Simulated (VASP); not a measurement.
Wanted: the native input for a VASP 6.6.1 run.

* Task: single point
* Functional: PBE
* Potentials or basis: VASP PAW PBE potentials, release 64 (Sr_sv, O, H)
* Cutoff: 520 eV
* k mesh: 2 × 2 × 4
* Occupations: gaussian, width 0.05 eV
* Spin: no spin polarisation
* Dipole correction: no
* Further INCAR settings: ALGO = Normal; EDIFF = 1e-06; NBANDS = 42

The structure of Sr4HO4 (a cell with a defect) lies in POSCAR:

```
Sr4HO4
1.0
    0.0000000000      5.1326000000      5.1326000000
    5.1326000000      0.0000000000      5.1326000000
    2.5663000000      2.5663000000      0.0000000000
Sr O H
4 4 1
Direct
    0.2500000000      0.2500000000      0.5000000000
    0.2500000000      0.7500000000      0.5000000000
    0.7500000000      0.2500000000      0.5000000000
    0.7500000000      0.7500000000      0.5000000000
    0.0000000000      0.0000000000      0.0000000000
    0.0000000000      0.5000000000      0.0000000000
    0.5000000000      0.0000000000      0.0000000000
    0.5000000000      0.5000000000      0.0000000000
   -0.0747289873     -0.0747291821      0.4786466898
```

These files were run (other wordings do the same):

INCAR

```
SYSTEM = Sr4HO4
PREC = Accurate
ENCUT = 520
EDIFF = 1E-6
ISMEAR = 0
SIGMA = 0.05
LREAL = .FALSE.
LASPH = .TRUE.
NELM = 120
ALGO = Normal
ISIF = 2
LWAVE = .FALSE.
LCHARG = .FALSE.
GGA = PE
NBANDS = 42
GGA_COMPAT = .FALSE.
```

KPOINTS

```
regular mesh
0
G
  2 2 4
  0 0 0
```

Potentials or basis: VASP PAW PBE potentials, release 64 (Sr_sv, O, H).

Launch:

```console
$ cat potpaw_PBE.64/Sr_sv/POTCAR potpaw_PBE.64/O/POTCAR potpaw_PBE.64/H/POTCAR > POTCAR
$ mpirun -np 1 vasp_std > vasp.out
```

It gave:

```
Pressure               : 7.7 GPa
Largest force          : 1.547 eV/Å
Band gap on the k mesh : zero (an odd number of electrons rules out a gap without spin polarisation)
```

Caveat: the k points lie up to 0.53 Å⁻¹ apart, too coarse for converged energies and pressures of a metal; an odd number of electrons without spin polarisation forces a metal; a magnetic or distorted state may lie lower.

Wall time 78 s on 1 thread of Intel Xeon 8481C, on a shared host, peak memory 0.29 GiB.
